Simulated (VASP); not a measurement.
# BaCa2 (P6_3mc) in VASP: single point with r2SCAN

Aim: the single point of BaCa2 with r2SCAN.

Program: VASP 6.6.1. These are calculated values, not measurements. Logs are shortened: lines on timing, memory, paths and dates and some standing lists are left out, and cuts for length are marked.

## (1) The cell of the first run

The typed cell holds 6 atoms: a = 5.934 Å, b = 5.934 Å, c = 7.727 Å, α = 90.00°, β = 90.00°, γ = 60.00°.

## (2) Single point, r2SCAN

POSCAR

```
BaCa2
1.0
    2.9668424763      5.1387219070      0.0000000000
   -2.9668424763      5.1387219070      0.0000000000
    0.0000000000      0.0000000000      7.7266140000
Ba Ca
2 4
Direct
    0.3333333333      0.3333333333      0.2832345325
    0.6666666667      0.6666666667      0.7832345325
    0.0000000000      0.0000000000      0.0332991693
    0.0000000000      0.0000000000      0.5332991693
    0.3333333333      0.3333333333      0.7834662982
    0.6666666667      0.6666666667      0.2834662982
```

INCAR.step1

```
SYSTEM = BaCa2
PREC = Accurate
ENCUT = 520
ISMEAR = -1
SIGMA = 0.1
LREAL = .False.
LASPH = .True.
NELM = 80
NBANDS = 39
GGA = PE
ALGO = Normal
EDIFF = 1E-4
LWAVE = .True.
LCHARG = .False.
```

INCAR.step2

```
SYSTEM = BaCa2
PREC = Accurate
ENCUT = 520
EDIFF = 1E-6
ISMEAR = -1
SIGMA = 0.1
LREAL = .False.
LASPH = .True.
NELM = 80
ALGO = Normal
ISIF = 2
LWAVE = .False.
LCHARG = .False.
METAGGA = R2SCAN
LMIXTAU = .True.
NBANDS = 39
ISTART = 1
```

KPOINTS

```
Automatic mesh
0
Gamma
  7 7 5
  0 0 0
```

Potentials or basis: VASP PAW PBE potentials, release 64 (Ba_sv, Ca_sv).

Started as:

```console
> cat potpaw_PBE.64/Ba_sv/POTCAR potpaw_PBE.64/Ca_sv/POTCAR > POTCAR
> cp INCAR.step1 INCAR
> mpirun -np 1 vasp_std > vasp.out
> cp INCAR.step2 INCAR
> mpirun -np 1 vasp_std > vasp.out
```

OUTCAR:

```text
SYSTEM = BaCa2
   PREC = Accurate
   ENCUT = 520
   EDIFF = 1E-6
   ISMEAR = -1
   LREAL = .False.
   LASPH = .True.
   NELM = 80
   ISIF = 2
   METAGGA = R2SCAN
   ISTART = 1

 ion  position               nearest neighbor table
   1  0.333  0.333  0.283-   6 3.43   6 3.43   6 3.43   5 3.86   5 3.87   3 3.93   3 3.93   3 3.93
                             4 3.93   4 3.93   4 3.93
   2  0.667  0.667  0.783-   5 3.43   5 3.43   5 3.43   6 3.86   6 3.87   4 3.93   4 3.93   4 3.93
                             3 3.93   3 3.93   3 3.93
   3  0.000  0.000  0.033-   1 3.93   1 3.93   1 3.93   2 3.93   2 3.93   2 3.93
   4  0.000  0.000  0.533-   2 3.93   2 3.93   2 3.93   1 3.93   1 3.93   1 3.93
   5  0.333  0.333  0.783-   2 3.43   2 3.43   2 3.43   1 3.86   1 3.87
   6  0.667  0.667  0.283-   1 3.43   1 3.43   1 3.43   2 3.86   2 3.87

  LATTYP: Found a hexagonal cell.
 ALAT       =     5.9336849526
 C/A-ratio  =     1.3021611464

  Lattice vectors:

 A1 = (   2.9668424763,  -5.1387219070,   0.0000000000)
 A2 = (   2.9668424763,   5.1387219070,   0.0000000000)
 A3 = (   0.0000000000,   0.0000000000,   7.7266140000)

Analysis of symmetry for initial positions (statically):
=====================================================================
 Subroutine PRICEL returns:
 Original cell was already a primitive cell.

 Routine SETGRP: Setting up the symmetry group for a
 hexagonal supercell.

 Subroutine GETGRP returns: Found 12 space group operations
 (whereof  6 operations were pure point group operations)
 out of a pool of 24 trial point group operations.

The static configuration has the point symmetry C_3v.
 The point group associated with its full space group is C_6v.

Analysis of symmetry for dynamics (positions and initial velocities):
=====================================================================
 Subroutine PRICEL returns:
 Original cell was already a primitive cell.

 Routine SETGRP: Setting up the symmetry group for a
 hexagonal supercell.

 Subroutine GETGRP returns: Found 12 space group operations
 (whereof  6 operations were pure point group operations)
 out of a pool of 24 trial point group operations.

The dynamic configuration has the point symmetry C_3v.
 The point group associated with its full space group is C_6v.

 Subroutine INISYM returns: Found 12 space group operations
[... 103 lines left out ...]
   NELM   =     80;   NELMIN=  2; NELMDL=  0     # of ELM steps
   EDIFF  = 0.1E-05   stopping-criterion for ELM
   LREAL  =      F    real-space projection
   EDIFFG = 0.1E-04   stopping-criterion for IOM
   NSW    =      0    number of steps for IOM
   IBRION =     -1    ionic relax: 0-MD 1-quasi-New 2-CG
   NFREE  =      0    steps in history (QN), initial steepest desc. (CG)
   ISIF   =      2    stress and relaxation
   ISYM   =      2    0-nonsym 1-usesym 2-fastsym
   POTIM  = 0.5000    time-step for ionic-motion
   TEBEG  =    0.0;   TEEND  =   0.0 temperature during run
   PSTRESS=    0.0 pullay stress
   NELECT =      60.0000    total number of electrons
   NUPDOWN=      -1.0000    fix difference up-down
   EMIN   =  10.00;   EMAX   =-10.00  energy-range for DOS
   EFERMI =   0.00;   METHOD = LEGACY
   ISMEAR =    -1;   SIGMA  =   0.10  broadening in eV -4-tet -1-fermi 0-gaus
   EFERMI_NEDOS =   21; number of points for ismear=-14 and -15
   IALGO  =     38    algorithm
   IMIX   =      4    mixing-type and parameters
     AMIX     =   0.40;   BMIX     =  1.00
     AMIX_MAG =   1.60;   BMIX_MAG =  1.00
  volume/ion in A,a.u.               =      39.27       264.98
  Fermi-wavevector in a.u.,A,eV,Ry     =   1.037693  1.960956 14.650851  1.076807
  Thomas-Fermi vector in A             =   2.172143
   LORBIT       =      0    0 simple, 1 ext, 2 COOP (PROOUT), +10 PAW based schemes
   METAGGA = R2SCAN    functional components
   LHFCALC =     F    Hartree Fock is set to
   AEXX    =    0.0000 exact exchange contribution
   IVDW    =     0    specifies the selected vdW correction
   LEPSILON=     F    determine dielectric tensor
   LRPA    =     F    only Hartree local field effects (RPA)
 non-spin polarized calculation
  energy-cutoff  :      520.00
  volume of cell :      235.60
 maximum number of plane-waves:      6373
 NGX is ok and might be reduce to    48

 number of electron      60.0000003 magnetization

 Free energy of the ion-electron system (eV)
  ---------------------------------------------------
  ext. energy  EPLUGINS =         0.00000000
  ---------------------------------------------------
  free energy    TOTEN  =       -79.71459356 eV

  energy without entropy =      -79.38927258  energy(sigma->0) =      -79.55193307

 E-fermi :   2.6879     XC(G=0):  -8.8392

 val. band max:        2.6672467024   @ k =   0.0000   0.0000   0.0000
 cond. band min:       2.6945565870   @ k =   0.2857   0.1429   0.4000
 fundamental gap:      0.0273098846
 Fermi energy:         2.6878964048

 k-point     1 :       0.0000    0.0000    0.0000
  band No.  band energies     occupation
      1     -40.8374      2.00000
      2     -40.8368      2.00000
      3     -40.6752      2.00000
      4     -40.6696      2.00000
      5     -26.4418      2.00000
      6     -26.4348      2.00000
[... 997 lines left out ...]
     38       4.4557      0.00000
     39       4.6858      0.00000

------------------------ aborting loop because EDIFF is reached ----------------------------------------

  FORCE on cell =-STRESS in cart. coord.  units (eV):
  Direction    XX          YY          ZZ          XY          YZ          ZX
  --------------------------------------------------------------------------------------
  -------------------------------------------------------------------------------------
  Total        8.2876597      8.2876597      3.7746153      0.0000000      0.0000000      0.0000000
  in kB       56.3603496     56.3603496     25.6693258      0.0000000      0.0000000      0.0000000
  external PRESSURE =      46.1300084 kB  Pullay stress =       0.0000000 kB

 VOLUME and BASIS-vectors are now :
 -----------------------------------------------------------------------------
  energy-cutoff  :      520.00
  volume of cell :      235.60
      direct lattice vectors                 reciprocal lattice vectors
     2.966842476  5.138721907  0.000000000     0.168529339  0.097300459  0.000000000
    -2.966842476  5.138721907  0.000000000    -0.168529339  0.097300459  0.000000000
     0.000000000  0.000000000  7.726614000     0.000000000  0.000000000  0.129422798

 POSITION                                       TOTAL-FORCE (eV/Angst)
 -----------------------------------------------------------------------------------
      0.00000      3.42581      2.18844         0.000000      0.000000      0.002130
      0.00000      6.85163      6.05175         0.000000      0.000000      0.002130
      0.00000      0.00000      0.25729        -0.000000     -0.000000      0.000739
      0.00000      0.00000      4.12060        -0.000000     -0.000000      0.000739
      0.00000      3.42581      6.05354        -0.000000      0.000000     -0.002868
      0.00000      6.85163      2.19023         0.000000     -0.000000     -0.002868
 -----------------------------------------------------------------------------------
    total drift:                               -0.000000     -0.000000      0.000088

  FREE ENERGIE OF THE ION-ELECTRON SYSTEM (eV)
  ---------------------------------------------------
  free  energy   TOTEN  =       -79.7145935630 eV

  energy  without entropy=      -79.3892725806  energy(sigma->0) =      -79.55193307
```

OUTCAR.step1:

```text
SYSTEM = BaCa2
   PREC = Accurate
   ENCUT = 520
   ISMEAR = -1
   LREAL = .False.
   LASPH = .True.
[... 1246 lines left out ...]
      0.00000      0.00000      4.12060         0.000000     -0.000000      0.000909
      0.00000      3.42581      6.05354        -0.000000      0.000000     -0.002934
      0.00000      6.85163      2.19023         0.000000     -0.000000     -0.002934
 -----------------------------------------------------------------------------------
    total drift:                               -0.000000     -0.000000      0.001110

  FREE ENERGIE OF THE ION-ELECTRON SYSTEM (eV)
  ---------------------------------------------------
  free  energy   TOTEN  =       -10.4292807767 eV

  energy  without entropy=      -10.0877650699  energy(sigma->0) =      -10.25852292
```

OSZICAR.step1:

```text
N       E                     dE             d eps       ncg     rms          rms(c)
DAV:   1     0.594243761288E+03    0.59424E+03   -0.27627E+04  1872   0.139E+03
DAV:   2     0.366036862565E+02   -0.55764E+03   -0.54700E+03  2197   0.397E+02
DAV:   3    -0.636864688589E+01   -0.42972E+02   -0.41588E+02  2864   0.859E+01
DAV:   4    -0.102697433912E+02   -0.39011E+01   -0.38578E+01  2944   0.218E+01
DAV:   5    -0.105255670254E+02   -0.25582E+00   -0.25548E+00  2696   0.424E+00    0.613E+00
DAV:   6    -0.104574395369E+02    0.68127E-01   -0.19983E-01  2496   0.200E+00    0.345E+00
DAV:   7    -0.104287705088E+02    0.28669E-01   -0.91650E-02  2448   0.193E+00    0.312E-01
DAV:   8    -0.104290046383E+02   -0.23413E-03   -0.63229E-03  2928   0.423E-01    0.132E-01
DAV:   9    -0.104291696338E+02   -0.16500E-03   -0.57733E-04  2000   0.104E-01    0.657E-02
DAV:  10    -0.104292790103E+02   -0.10938E-03   -0.18741E-04  1616   0.973E-02    0.897E-03
DAV:  11    -0.104292807767E+02   -0.17664E-05   -0.17700E-05  1440   0.278E-02
   1 F= -.10429281E+02 E0= -.10258523E+02  d E =-.341516E+00
```

Wall time 8 min (1 thread of Intel Xeon 6975P-C (Granite Rapids), shared host); peak memory 0.5 GiB.

What came out:

- Free energy: -79.7146 eV
- Pressure: 4.6 GPa
- Band gap on the k mesh: zero (bands 30 and 31 overlap by 0.16 eV)

Forces on the atoms (eV/Å):
```
Ba   0.000  0.000  0.002
Ba   0.000  0.000  0.002
Ca   0.000  0.000  0.001
Ca   0.000  0.000  0.001
Ca   0.000  0.000 -0.003
Ca   0.000  0.000 -0.003
```

Stress tensor (GPa, compression positive):
```
5.64 0.00 0.00
0.00 5.64 0.00
0.00 0.00 2.57
```

Caveat: the cell stands under pressure; the PAW data sets were made with another functional, which shifts forces and pressure a little; spin-orbit coupling is left out, which moves the levels of the heavy elements.

The gap in the log of VASP goes by the Fermi energy; the results here count the filled bands.